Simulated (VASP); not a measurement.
# ReC3 (P6_3mc) in VASP: single point with PBE

Aim: the single point of ReC3 with PBE.

All numbers are computed with VASP 6.6.1; they aren't measurements. Logs are shortened: lines on timing, memory, paths and dates and some standing lists are left out, and cuts for length are marked.

### Step 1. The cell of the first run

The structure is hexagonal, space group P6_3mc (No. 186). The conventional cell has a = 4.153 Å, b = 4.153 Å, c = 5.186 Å, α = 90.00°, β = 90.00°, γ = 120.00°. Re (site symmetry 3m) has 9 C at 2.13 to 2.20 Å within 2.8 Å. Within 2.0 Å of C (site symmetry m) lie 2 C at 1.52 Å.

### Step 2. Single point, PBE

File INCAR:

```
  PREC = Accurate
  ENCUT = 600
  EDIFF = 1E-6
  ISMEAR = 0
  SIGMA = 0.1
  LREAL = F
  LASPH = T
  NELM = 120
  ALGO = Normal
  ISIF = 2
  LWAVE = F
  LCHARG = T
  GGA = PE
  LELF = T
  LVHAR = T
  NBANDS = 29
  GGA_COMPAT = F
```

File KPOINTS:

```
regular mesh
0
Gamma
  6 6 4
```

File POSCAR:

```
ReC3
1.0
    4.1533448782      0.0000000000      0.0000000000
   -2.0766724391      3.5969021752      0.0000000000
    0.0000000000      0.0000000000      5.1861445620
Re C
2 6
Direct
    0.3333333333      0.6666666667      0.8434894403
    0.6666666667      0.3333333333      0.3434894403
    0.7885145875      0.5770291749      0.7188099198
    0.2114854125      0.7885145875      0.2188099198
    0.4229708251      0.2114854125      0.7188099198
    0.2114854125      0.4229708251      0.2188099198
    0.7885145875      0.2114854125      0.7188099198
    0.5770291749      0.7885145875      0.2188099198
```

Potentials or basis: VASP PAW PBE potentials, release 64 (Re, C).

Launch:

```sh
cat potpaw_PBE.64/Re/POTCAR potpaw_PBE.64/C/POTCAR > POTCAR
mpirun -np 1 vasp_std > vasp.out
```

OUTCAR:

```text
PREC = Accurate
   ENCUT = 600
   EDIFF = 1E-6
   ISMEAR = 0
   LREAL = F
   LASPH = T
   NELM = 120
   ISIF = 2
   GGA = PE

 ion  position               nearest neighbor table
   1  0.333  0.667  0.843-   4 2.13   8 2.13   6 2.13   3 2.20   5 2.20   7 2.20   7 2.20   3 2.20
                             5 2.20
   2  0.667  0.333  0.343-   5 2.13   7 2.13   3 2.13   6 2.20   8 2.20   4 2.20   4 2.20   6 2.20
                             8 2.20
   3  0.789  0.577  0.719-   5 1.52   7 1.52   2 2.13   1 2.20   1 2.20
   4  0.211  0.789  0.219-   8 1.52   6 1.52   1 2.13   2 2.20   2 2.20
   5  0.423  0.211  0.719-   7 1.52   3 1.52   2 2.13   1 2.20   1 2.20
   6  0.211  0.423  0.219-   4 1.52   8 1.52   1 2.13   2 2.20   2 2.20
   7  0.789  0.211  0.719-   5 1.52   3 1.52   2 2.13   1 2.20   1 2.20
   8  0.577  0.789  0.219-   4 1.52   6 1.52   1 2.13   2 2.20   2 2.20

  LATTYP: Found a hexagonal cell.
 ALAT       =     4.1533448782
 C/A-ratio  =     1.2486669694

  Lattice vectors:

 A1 = (   4.1533448782,   0.0000000000,   0.0000000000)
 A2 = (  -2.0766724391,   3.5969021752,   0.0000000000)
 A3 = (   0.0000000000,   0.0000000000,   5.1861445620)

Analysis of symmetry for initial positions (statically):
=====================================================================
 Subroutine PRICEL returns:
 Original cell was already a primitive cell.

 Routine SETGRP: Setting up the symmetry group for a
 hexagonal supercell.

 Subroutine GETGRP returns: Found 12 space group operations
 (whereof  6 operations were pure point group operations)
 out of a pool of 24 trial point group operations.

The static configuration has the point symmetry C_3v.
 The point group associated with its full space group is C_6v.

Analysis of symmetry for dynamics (positions and initial velocities):
=====================================================================
 Subroutine PRICEL returns:
 Original cell was already a primitive cell.

 Routine SETGRP: Setting up the symmetry group for a
 hexagonal supercell.

 Subroutine GETGRP returns: Found 12 space group operations
 (whereof  6 operations were pure point group operations)
 out of a pool of 24 trial point group operations.

The dynamic configuration has the point symmetry C_3v.
 The point group associated with its full space group is C_6v.

 Subroutine INISYM returns: Found 12 space group operations
 (whereof  6 operations are pure point group operations),
 and found     1 'primitive' translations

----------------------------------------------------------------------------------------

                                     Primitive cell

  volume of cell :      77.4767

  direct lattice vectors                    reciprocal lattice vectors
     4.153344878  0.000000000  0.000000000     0.240769796  0.139008507  0.000000000
    -2.076672439  3.596902175  0.000000000     0.000000000  0.278017013  0.000000000
     0.000000000  0.000000000  5.186144562     0.000000000  0.000000000  0.192821467

  length of vectors
     4.153344878  4.153344878  5.186144562     0.278017013  0.278017013  0.192821467

  position of ions in fractional coordinates (direct lattice)
     0.333333333  0.666666667  0.843489440
     0.666666667  0.333333333  0.343489440
     0.788514588  0.577029175  0.718809920
     0.211485412  0.788514588  0.218809920
     0.422970825  0.211485412  0.718809920
     0.211485412  0.422970825  0.218809920
     0.788514588  0.211485412  0.718809920
     0.577029175  0.788514588  0.218809920

  ion indices of the primitive-cell ions
   primitive index   ion index
                 1           1
                 2           2
                 3           3
                 4           4
                 5           5
                 6           6
                 7           7
                 8           8

----------------------------------------------------------------------------------------

 KPOINTS: regular mesh

Automatic generation of k-mesh.
 Grid dimensions read from file:
 generate k-points for:    6    6    4

 Generating k-lattice:

  Cartesian coordinates                     Fractional coordinates (reciprocal lattice)
     0.040128299  0.023168084  0.000000000     0.166666667  0.000000000  0.000000000
     0.000000000  0.046336169  0.000000000     0.000000000  0.166666667  0.000000000
     0.000000000  0.000000000  0.048205367     0.000000000  0.000000000  0.250000000

  Length of vectors
     0.046336169  0.046336169  0.048205367

  Shift w.r.t. Gamma in fractional coordinates (k-lattice)
     0.000000000  0.000000000  0.000000000

 Subroutine IBZKPT returns following result:
 ===========================================

 Found     21 irreducible k-points:

 Following reciprocal coordinates:
            Coordinates               Weight
  0.000000  0.000000  0.000000      1.000000
  0.166667  0.000000  0.000000      6.000000
  0.333333  0.000000  0.000000      6.000000
  0.500000  0.000000  0.000000      3.000000
  0.166667  0.166667  0.000000      6.000000
  0.333333  0.166667  0.000000     12.000000
[... 13 lines left out ...]
  0.333333  0.166667  0.500000     12.000000
  0.333333  0.333333  0.500000      2.000000
   k-points           NKPTS =     21   k-points in BZ     NKDIM =     21   number of bands    NBANDS=     29
   number of dos      NEDOS =    301   number of ions     NIONS =      8
   total plane-waves  NPLWV =  54432
   dimension x,y,z NGX =    36 NGY =   36 NGZ =   42
   dimension x,y,z NGXF=    72 NGYF=   72 NGZF=   84
   ions per type =               2   6
   NGX,Y,Z   is equivalent  to a cutoff of  14.41, 14.41, 13.46 a.u.
   NGXF,Y,Z  is equivalent  to a cutoff of  28.82, 28.82, 26.93 a.u.
 SYSTEM =  unknown system
   PREC   = accura    normal or accurate (medium, high low for compatibility)
   ISTART =      0    job   : 0-new  1-cont  2-samecut
   ICHARG =      2    charge: 1-file 2-atom 10-const
   ISPIN  =      1    spin polarized calculation?
   LNONCOLLINEAR =      F non collinear calculations
   LSORBIT =      F    spin-orbit coupling
   LASPH  =      T    aspherical Exc in radial PAW
   ENCUT  =  600.0 eV  44.10 Ry    6.64 a.u.   8.30  8.30 10.36*2*pi/ulx,y,z
   NELM   =    120;   NELMIN=  2; NELMDL= -5     # of ELM steps
   EDIFF  = 0.1E-05   stopping-criterion for ELM
   LREAL  =      F    real-space projection
   EDIFFG = 0.1E-04   stopping-criterion for IOM
   NSW    =      0    number of steps for IOM
   IBRION =     -1    ionic relax: 0-MD 1-quasi-New 2-CG
   NFREE  =      0    steps in history (QN), initial steepest desc. (CG)
   ISIF   =      2    stress and relaxation
   ISYM   =      2    0-nonsym 1-usesym 2-fastsym
   POTIM  = 0.5000    time-step for ionic-motion
   TEBEG  =    0.0;   TEEND  =   0.0 temperature during run
   PSTRESS=    0.0 pullay stress
   NELECT =      38.0000    total number of electrons
   NUPDOWN=      -1.0000    fix difference up-down
   EMIN   =  10.00;   EMAX   =-10.00  energy-range for DOS
   EFERMI =   0.00;   METHOD = LEGACY
   ISMEAR =     0;   SIGMA  =   0.10  broadening in eV -4-tet -1-fermi 0-gaus
   EFERMI_NEDOS =   21; number of points for ismear=-14 and -15
   IALGO  =     38    algorithm
   IMIX   =      4    mixing-type and parameters
     AMIX     =   0.40;   BMIX     =  1.00
     AMIX_MAG =   1.60;   BMIX_MAG =  1.00
  volume/ion in A,a.u.               =       9.68        65.35
  Fermi-wavevector in a.u.,A,eV,Ry     =   1.291058  2.439745 22.678595  1.666830
  Thomas-Fermi vector in A             =   2.422851
   LORBIT       =      0    0 simple, 1 ext, 2 COOP (PROOUT), +10 PAW based schemes
   GGA     = PE    functional components
   LHFCALC =     F    Hartree Fock is set to
   AEXX    =    0.0000 exact exchange contribution
   IVDW    =     0    specifies the selected vdW correction
   LEPSILON=     F    determine dielectric tensor
   LRPA    =     F    only Hartree local field effects (RPA)
 non-spin polarized calculation
 Gauss-broadening in eV      SIGMA  =   0.10
  energy-cutoff  :      600.00
  volume of cell :       77.48
 maximum number of plane-waves:      2610
 NGX is ok and might be reduce to    36

 number of electron      37.9999999 magnetization

 Free energy of the ion-electron system (eV)
  ---------------------------------------------------
  ext. energy  EPLUGINS =         0.00000000
  ---------------------------------------------------
  free energy    TOTEN  =       -67.88093289 eV

  energy without entropy =      -67.86355496  energy(sigma->0) =      -67.87224393

 E-fermi :   7.1676     XC(G=0): -12.2256

 val. band max:        7.0970128956   @ k =   0.3333   0.1667   0.0000
 cond. band min:       7.1704613522   @ k =   0.5000   0.0000   0.2500
 fundamental gap:      0.0734484566
 Fermi energy:         7.1676363797

 k-point     1 :       0.0000    0.0000    0.0000
  band No.  band energies     occupation
      1     -12.7200      2.00000
      2     -11.8413      2.00000
      3      -3.0993      2.00000
      4      -3.0993      2.00000
      5      -2.7045      2.00000
      6      -2.7045      2.00000
[... 21 lines left out ...]
     28      12.5540      0.00000
     29      13.6975      0.00000

 k-point     2 :       0.1667    0.0000    0.0000
  band No.  band energies     occupation
      1     -12.6078      2.00000
      2     -11.8287      2.00000
      3      -3.7444      2.00000
      4      -3.1614      2.00000
      5      -3.0750      2.00000
      6      -2.6913      2.00000
[... 21 lines left out ...]
     28      12.3235      0.00000
     29      14.0651      0.00000

 k-point     3 :       0.3333    0.0000    0.0000
  band No.  band energies     occupation
      1     -12.3473      2.00000
      2     -11.8344      2.00000
      3      -4.3316      2.00000
      4      -3.8178      2.00000
      5      -3.0324      2.00000
      6      -2.6774      2.00000
[... 542 lines left out ...]
      5      -3.2117      2.00000
      6      -3.2117      2.00000
[... 21 lines left out ...]
     28      11.6806      0.00000
     29      13.6270      0.00000

 k-point    21 :       0.3333    0.3333    0.5000
  band No.  band energies     occupation
      1     -11.9220      2.00000
      2     -11.9220      2.00000
      3      -4.1469      2.00000
      4      -4.1469      2.00000
      5      -3.6556      2.00000
      6      -3.6556      2.00000
[... 21 lines left out ...]
     28      11.5492      0.00000
     29      13.4117      0.00000

------------------------ aborting loop because EDIFF is reached ----------------------------------------

  FORCE on cell =-STRESS in cart. coord.  units (eV):
  Direction    XX          YY          ZZ          XY          YZ          ZX
  --------------------------------------------------------------------------------------
  -------------------------------------------------------------------------------------
  Total        0.6183255      0.6183255      1.6182890      0.0000000      0.0000000      0.0000000
  in kB       12.7866424     12.7866424     33.4653544      0.0000000      0.0000000      0.0000000
  external PRESSURE =      19.6795464 kB  Pullay stress =       0.0000000 kB

 VOLUME and BASIS-vectors are now :
 -----------------------------------------------------------------------------
  energy-cutoff  :      600.00
  volume of cell :       77.48
      direct lattice vectors                 reciprocal lattice vectors
     4.153344878  0.000000000  0.000000000     0.240769796  0.139008507  0.000000000
    -2.076672439  3.596902175  0.000000000     0.000000000  0.278017013  0.000000000
     0.000000000  0.000000000  5.186144562     0.000000000  0.000000000  0.192821467

 POSITION                                       TOTAL-FORCE (eV/Angst)
 -----------------------------------------------------------------------------------
     -0.00000      2.39793      4.37446        -0.000000      0.000000     -0.031387
      2.07667      1.19897      1.78139        -0.000000      0.000000     -0.031387
      2.07667      2.07552      3.72785        -0.000000      0.017924      0.010462
     -0.75911      2.83621      1.13478        -0.015523      0.008962      0.010462
      1.31756      0.76069      3.72785        -0.015523     -0.008962      0.010462
     -0.00000      1.52138      1.13478        -0.000000     -0.017924      0.010462
      2.83579      0.76069      3.72785         0.015523     -0.008962      0.010462
      0.75911      2.83621      1.13478         0.015523      0.008962      0.010462
 -----------------------------------------------------------------------------------
    total drift:                               -0.000000      0.000000     -0.001126

  FREE ENERGIE OF THE ION-ELECTRON SYSTEM (eV)
  ---------------------------------------------------
  free  energy   TOTEN  =       -67.8809328931 eV

  energy  without entropy=      -67.8635549617  energy(sigma->0) =      -67.87224393
```

Wall time 73 s (1 thread of Intel Xeon 8481C, shared host); peak memory 0.24 GiB.

What came out:

- Free energy: -67.8809 eV
- Pressure: 2.0 GPa
- Largest force: 0.031 eV/Å
- Band gap on the k mesh: zero (bands 19 and 20 overlap by 2.86 eV)

Forces in eV/Å, atoms in the order of the input:
```
Re   0.000  0.000 -0.031
Re   0.000  0.000 -0.031
C    0.000  0.018  0.010
C   -0.016  0.009  0.010
C   -0.016 -0.009  0.010
C    0.000 -0.018  0.010
C    0.016 -0.009  0.010
C    0.016  0.009  0.010
```

Levels at points of the mesh, in eV from the Fermi level:
| k point | band 15 | band 16 | band 17 | band 18 | band 19 | band 20 | band 21 | band 22 | band 23 | band 24 |
| --- | --- | --- | --- | --- | --- | --- | --- | --- | --- | --- |
| (0.00, 0.00, 0.00) | -2.87 | -2.87 | -1.61 | -1.61 | -1.02 | 1.94 | 2.04 | 2.04 | 3.19 | 3.19 |
| (0.50, 0.00, 0.00) | -3.05 | -2.56 | -2.51 | -2.17 | -0.26 | 0.06 | 0.32 | 1.08 | 2.05 | 3.16 |
| (0.00, 0.00, 0.50) | -2.58 | -2.58 | -2.58 | -2.58 | 1.54 | 1.54 | 2.80 | 2.80 | 2.80 | 2.80 |
| (0.50, 0.00, 0.50) | -2.96 | -2.96 | -2.21 | -2.21 | 0.33 | 0.33 | 0.79 | 0.79 | 2.17 | 2.17 |

Caveat: spin-orbit coupling is left out, which moves the levels of the heavy elements.

The gap in the log of VASP goes by the Fermi energy; the results here count the filled bands.